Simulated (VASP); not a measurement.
# SrTiO3 (Pm-3m) in VASP: notebook, part 2 of 2

VASP 6.6.1.

**4. Relaxation of cell and atoms, PBEsol**

This run uses another cell than the first one, of 11.91 Å³/atom.

File INCAR:

```
SYSTEM = SrTiO3
ALGO = Normal
EDIFF = 1E-7
EDIFFG = -0.01
ENCUT = 600
GGA = PS
GGA_COMPAT = .FALSE.
IBRION = 2
ISIF = 3
ISMEAR = -1
LASPH = .TRUE.
LCHARG = .FALSE.
LREAL = .FALSE.
LWAVE = .FALSE.
NELM = 120
NELMIN = 4
NSW = 80
PREC = Accurate
SIGMA = 0.02
```

File KPOINTS:

```
k-points
0
G
  6 6 6
  0 0 0
```

File POSCAR:

```
SrTiO3
1.0
    3.9052800000      0.0000000000      0.0000000000
    0.0000000000      3.9052800000      0.0000000000
    0.0000000000      0.0000000000      3.9052800000
Sr Ti O
1 1 3
Direct
    0.5000000000      0.5000000000      0.5000000000
    0.0000000000      0.0000000000      0.0000000000
    0.5000000000      0.0000000000      0.0000000000
    0.0000000000      0.5000000000      0.0000000000
    0.0000000000      0.0000000000      0.5000000000
```

Potentials or basis: VASP PAW PBE potentials, release 64 (Sr_sv, Ti_sv, O).

On the command line:

```console
> cat potpaw_PBE.64/Sr_sv/POTCAR potpaw_PBE.64/Ti_sv/POTCAR potpaw_PBE.64/O/POTCAR > POTCAR
> mpirun -np 1 vasp_std > vasp.out
```

OUTCAR:

```text
SYSTEM = SrTiO3
   EDIFF = 1E-7
   EDIFFG = -0.01
   ENCUT = 600
   GGA = PS
   IBRION = 2
   ISIF = 3
   ISMEAR = -1
   LASPH = .TRUE.
   LREAL = .FALSE.
   NELM = 120
   NELMIN = 4
   NSW = 80
   PREC = Accurate

 ion  position               nearest neighbor table
   1  0.500  0.500  0.500-   3 2.76   4 2.76   5 2.76   3 2.76   4 2.76   3 2.76   5 2.76   3 2.76
                             4 2.76   5 2.76   4 2.76   5 2.76   2 3.38   2 3.38   2 3.38   2 3.38
   2  0.000  0.000  0.000-   3 1.95   4 1.95   5 1.95   5 1.95   4 1.95   3 1.95   1 3.38   1 3.38
                             1 3.38   1 3.38   1 3.38   1 3.38   1 3.38   1 3.38
   3  0.500  0.000  0.000-   2 1.95   2 1.95   1 2.76   1 2.76   1 2.76   1 2.76
   4  0.000  0.500  0.000-   2 1.95   2 1.95   1 2.76   1 2.76   1 2.76   1 2.76
   5  0.000  0.000  0.500-   2 1.95   2 1.95   1 2.76   1 2.76   1 2.76   1 2.76

  LATTYP: Found a simple cubic cell.
 ALAT       =     3.9052800000

  Lattice vectors:

 A1 = (   3.9052800000,   0.0000000000,   0.0000000000)
 A2 = (   0.0000000000,   3.9052800000,   0.0000000000)
 A3 = (   0.0000000000,   0.0000000000,   3.9052800000)

Analysis of symmetry for initial positions (statically):
=====================================================================
[... 165 lines left out ...]

 number of electron      39.9999979 magnetization

 Free energy of the ion-electron system (eV)
  ---------------------------------------------------
  ext. energy  EPLUGINS =         0.00000000
  ---------------------------------------------------
  free energy    TOTEN  =       -42.02045386 eV

  energy without entropy =      -42.02045386  energy(sigma->0) =      -42.02045386

------------------------ aborting loop because EDIFF is reached ----------------------------------------

  FORCE on cell =-STRESS in cart. coord.  units (eV):
  Direction    XX          YY          ZZ          XY          YZ          ZX
  --------------------------------------------------------------------------------------
  -------------------------------------------------------------------------------------
  Total       -0.5507207     -0.5507207     -0.5507207     -0.0000000      0.0000000     -0.0000000
  in kB      -14.8144472    -14.8144472    -14.8144472     -0.0000000      0.0000000     -0.0000000
  external PRESSURE =     -14.8144472 kB  Pullay stress =       0.0000000 kB
[... 65 lines left out ...]
--------------------------------------- Ionic step        3  -------------------------------------------

 number of electron      39.9999982 magnetization

 Free energy of the ion-electron system (eV)
  ---------------------------------------------------
  ext. energy  EPLUGINS =         0.00000000
  ---------------------------------------------------
  free energy    TOTEN  =       -42.02270477 eV

  energy without entropy =      -42.02270477  energy(sigma->0) =      -42.02270477

 E-fermi :   4.6778     XC(G=0): -11.5818

 val. band max:        4.0892806861   @ k =   0.5000   0.5000   0.5000
 cond. band min:       5.9041064712   @ k =   0.0000   0.0000   0.0000
 fundamental gap:      1.8148257852
 Fermi energy:         4.6777902891

 k-point     1 :       0.0000    0.0000    0.0000
  band No.  band energies     occupation
      1     -52.0798      2.00000
      2     -28.5307      2.00000
      3     -28.4474      2.00000
      4     -28.4474      2.00000
      5     -28.4474      2.00000
      6     -13.2992      2.00000
[... 561 lines left out ...]
  FREE ENERGIE OF THE ION-ELECTRON SYSTEM (eV)
  ---------------------------------------------------
  free  energy   TOTEN  =       -42.0227047745 eV

  energy  without entropy=      -42.0227047745  energy(sigma->0) =      -42.02270477

 reached required accuracy - stopping structural energy minimisation
```

OSZICAR:

```text
N       E                     dE             d eps       ncg     rms          rms(c)
DAV:   1     0.471859960853E+03    0.47186E+03   -0.23021E+04   960   0.202E+03
DAV:   2    -0.227799101925E+01   -0.47414E+03   -0.46799E+03  1152   0.518E+02
DAV:   3    -0.490006832411E+02   -0.46723E+02   -0.43926E+02  1176   0.155E+02
[... 34 lines left out ...]
DAV:   6    -0.420226625400E+02   -0.94148E-04   -0.16435E-04  1224   0.748E-02    0.580E-02
DAV:   7    -0.420227031635E+02   -0.40624E-04   -0.10869E-04  1640   0.577E-02    0.116E-02
DAV:   8    -0.420227048435E+02   -0.16800E-05   -0.48990E-06  1144   0.164E-02    0.381E-03
DAV:   9    -0.420227046925E+02    0.15103E-06   -0.29906E-06  1440   0.116E-02    0.898E-04
DAV:  10    -0.420227047745E+02   -0.82011E-07   -0.29396E-07   768   0.364E-03
   3 F= -.42022705E+02 E0= -.42022705E+02  d E =-.225091E-02
```

It took 78 s on 1 thread of Intel Xeon 8481C, shared host; peak memory 0.21 GiB.

Results:

| Quantity | Value |
| --- | --- |
| Free energy | -42.0227 eV |
| Relaxed volume | 11.82 Å³/atom |
| Relaxed cell | a = 3.895 Å, b = 3.895 Å, c = 3.895 Å, α = 90.00°, β = 90.00°, γ = 90.00° |
| Space group after relaxing (to 0.1 Å) | Pm-3m (No. 221) |
| Energy gained by relaxing | 0.5 meV/atom |
| Ionic steps | 3 |
| Pressure after relaxing | 0.0 GPa |
| Band gap on the k mesh | 1.81 eV (least direct gap 2.17 eV) |

Step by step:
```
step  energy change (eV)  largest force (eV/Å)  pressure (GPa)  volume (Å³)
   1              0.0000                0.0000           -1.48        59.56
   2             -0.0002                0.0000            1.47        58.62
   3             -0.0023                0.0000            0.00        59.08
```

Final structure:
```cif
data_structure
_symmetry_space_group_name_H-M 'P 1'
_symmetry_Int_Tables_number 1
_cell_length_a 3.8947
_cell_length_b 3.8947
_cell_length_c 3.8947
_cell_angle_alpha 90.000
_cell_angle_beta 90.000
_cell_angle_gamma 90.000
_cell_volume 59.08
loop_
_atom_site_label
_atom_site_type_symbol
_atom_site_fract_x
_atom_site_fract_y
_atom_site_fract_z
_atom_site_occupancy
Sr1 Sr 0.50000 0.50000 0.50000 1
Ti1 Ti 0.00000 0.00000 0.00000 1
O1 O 0.50000 0.00000 0.00000 1
O2 O 0.00000 0.50000 0.00000 1
O3 O 0.00000 0.00000 0.50000 1
```

Caveat: the PAW data sets were made with another functional, which shifts forces and pressure a little.

**5. Overview**

| task | cell | gap on the mesh (eV) | pressure (GPa) |
| --- | --- | --- | --- |
| single point | a = 3.891 Å, 5 atoms | 1.82 | 0.5 |
| single point | a = 3.931 Å, 5 atoms | 1.77 | -4.9 |
| relaxation of cell and atoms | relaxed from a = 3.905 Å, 5 atoms | 1.81 | 0.0 |

Alike in all rows: level PBEsol; potentials or basis VASP PAW PBE potentials, release 64 (Sr_sv, Ti_sv, O); no spin polarisation; k mesh 6 × 6 × 6; cutoff (eV) 600; smearing fermi-dirac 0.02 eV.

Caveats: the PAW data sets were made with another functional, which shifts forces and pressure a little; the cell stands under tension (at least some runs).

Absolute energies hang on the potentials; compare differences alone.
